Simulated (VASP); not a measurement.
A run of VASP 6.6.1 is set up as follows.

Contents of INCAR:

```
PREC = Accurate
ENCUT = 700
EDIFF = 1E-6
ISMEAR = -1
SIGMA = 0.1048
LREAL = False
LASPH = True
NELM = 120
ALGO = Normal
ISIF = 2
LWAVE = False
LCHARG = False
GGA = PE
NBANDS = 55
GGA_COMPAT = False
```

The input KPOINTS:

```
regular mesh
0
Gamma
  5 5 5
```

The input POSCAR:

```
Sr2ReIrO6
1.0
    0.0000000000      5.6667720000      0.0000000000
    5.6667720000      0.0000000000      0.0000000000
    2.8333860000      2.8333860000     -4.0457450000
Re Ir O Sr
1 1 6 2
Direct
    0.5000000000      0.5000000000      0.0000000000
    0.0000000000      0.0000000000      0.0000000000
    0.1997612389      0.3166030342      0.0000000000
    0.3166030342      0.8002387611      0.0000000000
    0.8002387611      0.6833969658      0.0000000000
    0.6833969658      0.1997612389      0.0000000000
    0.2577210062      0.2577210062      0.4845579875
    0.7422789938      0.7422789938      0.5154420125
    0.7500000000      0.2500000000      0.5000000000
    0.2500000000      0.7500000000      0.5000000000
```

Potentials or basis: VASP PAW PBE potentials, release 64 (Re_sv_GW, Ir_sv_GW, O, Sr_sv).

The run is started by

```sh
$ cat potpaw_PBE.64/Re_sv_GW/POTCAR potpaw_PBE.64/Ir_sv_GW/POTCAR potpaw_PBE.64/O/POTCAR potpaw_PBE.64/Sr_sv/POTCAR > POTCAR
$ mpirun -np 1 vasp_std > vasp.out
```

Task: Estimate the pressure.

Result: -3.7 GPa.

Task: Predict the largest force.

Result: 0.038 eV/Å.

Task: Predict the band gap on the k mesh.

Result: Zero (bands 44 and 45 overlap by 0.18 eV).

Forces in eV/Å, atoms in the order of the input:
```
Re   0.000  0.000  0.000
Ir   0.000  0.000  0.000
O   -0.035 -0.002  0.000
O    0.002 -0.035  0.000
O    0.035  0.002  0.000
O   -0.002  0.035  0.000
O    0.000  0.000 -0.038
O    0.000  0.000  0.038
Sr   0.000  0.000  0.000
Sr   0.000  0.000  0.000
```

Caveat: the cell stands under tension; spin-orbit coupling is left out, which moves the levels of the heavy elements.

Run time: the PBE single point behind this (10 atoms in its input) took 12 min of wall time on one MPI rank of AMD EPYC 7R43 (Zen 3). The host was shared, so the time is rough.
